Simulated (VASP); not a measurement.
# YbB2 (P6/mmm) in VASP: single point with PBE

Aim: the single point of YbB2 with PBE.

All numbers are computed with VASP 6.6.1; they aren't measurements. Logs are shortened: lines on timing, memory, paths and dates and some standing lists are left out, and cuts for length are marked.

## Step 1: The cell of the first run

Symmetry: P6/mmm, No. 191, hexagonal system. Conventional cell: a = 3.229 Å, b = 3.229 Å, c = 3.846 Å, α = 90.00°, β = 90.00°, γ = 120.00°. Within 3.5 Å of Yb (site symmetry 6/mmm) lie 12 B at 2.68 Å and 6 Yb at 3.23 Å. Within 2.5 Å of B (site symmetry -6m2) lie 3 B at 1.86 Å.

## Step 2: Single point, PBE

POSCAR

```
YbB2
1.0
    3.2292683910      0.0000000000      0.0000000000
   -1.6146341955      2.7966284622      0.0000000000
    0.0000000000      0.0000000000      3.8460013882
Yb B
1 2
Direct
    0.0000000000      0.0000000000      0.0000000000
    0.3333333333      0.6666666667      0.5000000000
    0.6666666667      0.3333333333      0.5000000000
```

INCAR.step1

```
PREC = Accurate
ENCUT = 520
EDIFF = 1E-7
ISMEAR = 0
SIGMA = 0.05
LREAL = False
LASPH = True
NELM = 80
ALGO = Normal
ISIF = 2
LWAVE = False
LCHARG = True
LMAXMIX = 6
GGA = PE
NBANDS = 22
```

KPOINTS.step1

```
Automatic mesh
0
Gamma
  14 14 10
```

INCAR.step2

```
PREC = Accurate
ENCUT = 520
EDIFF = 1E-7
ISMEAR = -5
SIGMA = 0.05
LREAL = False
LASPH = True
NELM = 80
ALGO = Normal
ISIF = 2
LWAVE = False
LCHARG = False
LMAXMIX = 6
GGA = PE
LORBIT = 11
NBANDS = 22
NEDOS = 2001
ICHARG = 11
```

KPOINTS.step2

```
Automatic mesh
0
Gamma
  21 21 15
```

Potentials or basis: VASP PAW PBE potentials, release 64 (Yb, B).

Run with:

```sh
> cat potpaw_PBE.64/Yb/POTCAR potpaw_PBE.64/B/POTCAR > POTCAR
> cp INCAR.step1 INCAR
> cp KPOINTS.step1 KPOINTS
> mpirun -np 1 vasp_std > vasp.out
> cp INCAR.step2 INCAR
> cp KPOINTS.step2 KPOINTS
> mpirun -np 1 vasp_std > vasp.out
```

OUTCAR:

```text
PREC = Accurate
   ENCUT = 520
   EDIFF = 1E-7
   ISMEAR = -5
   LREAL = False
   LASPH = True
   NELM = 80
   ISIF = 2
   GGA = PE
   LORBIT = 11
   ICHARG = 11

 ion  position               nearest neighbor table
   1  0.000  0.000  0.000-   2 2.68   3 2.68   2 2.68   3 2.68   2 2.68   2 2.68   3 2.68   3 2.68
                             3 2.68   3 2.68   2 2.68   2 2.68
   2  0.333  0.667  0.500-   3 1.86   3 1.86   3 1.86   1 2.68   1 2.68   1 2.68   1 2.68   1 2.68
                             1 2.68
   3  0.667  0.333  0.500-   2 1.86   2 1.86   2 1.86   1 2.68   1 2.68   1 2.68   1 2.68   1 2.68
                             1 2.68

  LATTYP: Found a hexagonal cell.
 ALAT       =     3.2292683910
 C/A-ratio  =     1.1909822667

  Lattice vectors:

 A1 = (   3.2292683910,   0.0000000000,   0.0000000000)
 A2 = (  -1.6146341955,   2.7966284622,   0.0000000000)
 A3 = (   0.0000000000,   0.0000000000,   3.8460013882)

Analysis of symmetry for initial positions (statically):
=====================================================================
 Subroutine PRICEL returns:
 Original cell was already a primitive cell.

 Routine SETGRP: Setting up the symmetry group for a
 hexagonal supercell.

 Subroutine GETGRP returns: Found 24 space group operations
 (whereof 24 operations were pure point group operations)
 out of a pool of 24 trial point group operations.

The static configuration has the point symmetry D_6h.

Analysis of symmetry for dynamics (positions and initial velocities):
=====================================================================
 Subroutine PRICEL returns:
 Original cell was already a primitive cell.

 Routine SETGRP: Setting up the symmetry group for a
 hexagonal supercell.

 Subroutine GETGRP returns: Found 24 space group operations
 (whereof 24 operations were pure point group operations)
 out of a pool of 24 trial point group operations.

The dynamic configuration has the point symmetry D_6h.

 Subroutine INISYM returns: Found 24 space group operations
 (whereof 24 operations are pure point group operations),
 and found     1 'primitive' translations

----------------------------------------------------------------------------------------

                                     Primitive cell

  volume of cell :      34.7335

  direct lattice vectors                    reciprocal lattice vectors
     3.229268391  0.000000000  0.000000000     0.309667664  0.178786709  0.000000000
    -1.614634196  2.796628462  0.000000000     0.000000000  0.357573419  0.000000000
[... 97 lines left out ...]
   POTIM  = 0.5000    time-step for ionic-motion
   TEBEG  =    0.0;   TEEND  =   0.0 temperature during run
   PSTRESS=    0.0 pullay stress
   NELECT =      30.0000    total number of electrons
   NUPDOWN=      -1.0000    fix difference up-down
   EMIN   =  10.00;   EMAX   =-10.00  energy-range for DOS
   EFERMI =   0.00;   METHOD = LEGACY
   ISMEAR =    -5;   SIGMA  =   0.05  broadening in eV -4-tet -1-fermi 0-gaus
   EFERMI_NEDOS =   21; number of points for ismear=-14 and -15
   IALGO  =     38    algorithm
   IMIX   =      4    mixing-type and parameters
     AMIX     =   0.40;   BMIX     =  1.00
     AMIX_MAG =   1.60;   BMIX_MAG =  1.00
  volume/ion in A,a.u.               =      11.58        78.13
  Fermi-wavevector in a.u.,A,eV,Ry     =   1.559071  2.946216 33.071699  2.430701
  Thomas-Fermi vector in A             =   2.662483
   LORBIT       =     11    0 simple, 1 ext, 2 COOP (PROOUT), +10 PAW based schemes
   GGA     = PE    functional components
   LHFCALC =     F    Hartree Fock is set to
   AEXX    =    0.0000 exact exchange contribution
   IVDW    =     0    specifies the selected vdW correction
   LEPSILON=     F    determine dielectric tensor
   LRPA    =     F    only Hartree local field effects (RPA)
 non-spin polarized calculation
 Fermi weights with tetrahedron method with Bloechl corrections
  energy-cutoff  :      520.00
  volume of cell :       34.73
 maximum number of plane-waves:       955

 number of electron      29.9999995 magnetization

 Free energy of the ion-electron system (eV)
  ---------------------------------------------------
  ext. energy  EPLUGINS =         0.00000000
  ---------------------------------------------------
  free energy    TOTEN  =       -18.13363417 eV

  energy without entropy =      -18.13363417  energy(sigma->0) =      -18.13363417

 E-fermi :   3.9913     XC(G=0): -12.2124

 val. band max:        4.0027171731   @ k =   0.0952   0.0476   0.0000
 cond. band min:       3.9861945654   @ k =   0.3333   0.3333   0.2000
 fundamental gap:     -0.0165226077
 Fermi energy:         3.9912563908

 k-point     1 :       0.0000    0.0000    0.0000
  band No.  band energies     occupation
      1     -46.8804      2.00000
      2     -19.0835      2.00000
      3     -18.7169      2.00000
      4     -18.7169      2.00000
      5      -7.0718      2.00000
      6       2.3646      2.00000
[... 589 lines left out ...]
     21      12.0301      0.00000
     22      13.3178      0.00000

 [... further k-points ...]

------------------------ aborting loop because EDIFF is reached ----------------------------------------

  FORCE on cell =-STRESS in cart. coord.  units (eV):
  Direction    XX          YY          ZZ          XY          YZ          ZX
  --------------------------------------------------------------------------------------
  -------------------------------------------------------------------------------------
  Total       -1.2194716     -1.2194716     -1.6898514      0.0000000     -0.0000000      0.0000000
  in kB      -56.2514749    -56.2514749    -77.9490367      0.0000000     -0.0000000      0.0000000
  external PRESSURE =     -63.4839955 kB  Pullay stress =       0.0000000 kB

 VOLUME and BASIS-vectors are now :
 -----------------------------------------------------------------------------
  energy-cutoff  :      520.00
  volume of cell :       34.73
      direct lattice vectors                 reciprocal lattice vectors
     3.229268391  0.000000000  0.000000000     0.309667664  0.178786709  0.000000000
    -1.614634196  2.796628462  0.000000000     0.000000000  0.357573419  0.000000000
     0.000000000  0.000000000  3.846001388     0.000000000  0.000000000  0.260010307

 POSITION                                       TOTAL-FORCE (eV/Angst)
 -----------------------------------------------------------------------------------
      0.00000      0.00000      0.00000         0.000000      0.000000      0.000000
     -0.00000      1.86442      1.92300         0.000000     -0.000000      0.000000
      1.61463      0.93221      1.92300        -0.000000      0.000000      0.000000
 -----------------------------------------------------------------------------------
    total drift:                                0.000000      0.000000     -0.000000

  FREE ENERGIE OF THE ION-ELECTRON SYSTEM (eV)
  ---------------------------------------------------
  free  energy   TOTEN  =       -18.1336341718 eV

  energy  without entropy=      -18.1336341718  energy(sigma->0) =      -18.13363417

 total charge

# of ion       s       p       d       f       tot
--------------------------------------------------
    1        2.165   6.159   0.631  13.395  22.351
    2        0.670   1.153   0.000   0.000   1.822
    3        0.670   1.153   0.000   0.000   1.822
--------------------------------------------------
tot          3.505   8.464   0.631  13.395  25.996
```

OUTCAR.step1:

```text
PREC = Accurate
   ENCUT = 520
   EDIFF = 1E-7
   ISMEAR = 0
   LREAL = False
[... 829 lines left out ...]
      0.00000      0.00000      0.00000        -0.000000      0.000000      0.000000
     -0.00000      1.86442      1.92300        -0.000000     -0.000000      0.000000
      1.61463      0.93221      1.92300         0.000000     -0.000000      0.000000
 -----------------------------------------------------------------------------------
    total drift:                               -0.000000      0.000000     -0.000000

  FREE ENERGIE OF THE ION-ELECTRON SYSTEM (eV)
  ---------------------------------------------------
  free  energy   TOTEN  =       -18.1359790708 eV

  energy  without entropy=      -18.1317942421  energy(sigma->0) =      -18.13388666
```

OSZICAR.step1:

```text
N       E                     dE             d eps       ncg     rms          rms(c)
DAV:   1     0.144302458494E+03    0.14430E+03   -0.10780E+04  8836   0.884E+03
DAV:   2    -0.124458725323E+01   -0.14555E+03   -0.13576E+03  8494   0.736E+02
DAV:   3    -0.185911359719E+02   -0.17347E+02   -0.16807E+02  8802   0.131E+02
[... 37 lines left out ...]
DAV:  41    -0.181359834365E+02    0.82946E-05   -0.49705E-05 11868   0.156E-01    0.392E-01
DAV:  42    -0.181359825603E+02    0.87626E-06   -0.31262E-06 11894   0.659E-02    0.250E-01
DAV:  43    -0.181359792441E+02    0.33162E-05   -0.16904E-05 10950   0.146E-01    0.106E-01
DAV:  44    -0.181359790887E+02    0.15538E-06   -0.12610E-06 10404   0.197E-02    0.551E-02
DAV:  45    -0.181359790708E+02    0.17957E-07   -0.19499E-07  4852   0.156E-02
   1 F= -.18135979E+02 E0= -.18133887E+02  d E =-.418483E-02
```

It took 6 min on 1 thread of Intel Xeon Platinum 8488C (Sapphire Rapids), shared host; peak memory 0.42 GiB.

What came out:

- Valence electrons inside the program's atomic spheres: Yb 22.35; B 1.82

Caveat: spin-orbit coupling is left out, which moves the levels of the heavy elements. Spin polarisation is off, so any magnetic state and its effect on volume and gap are missing.
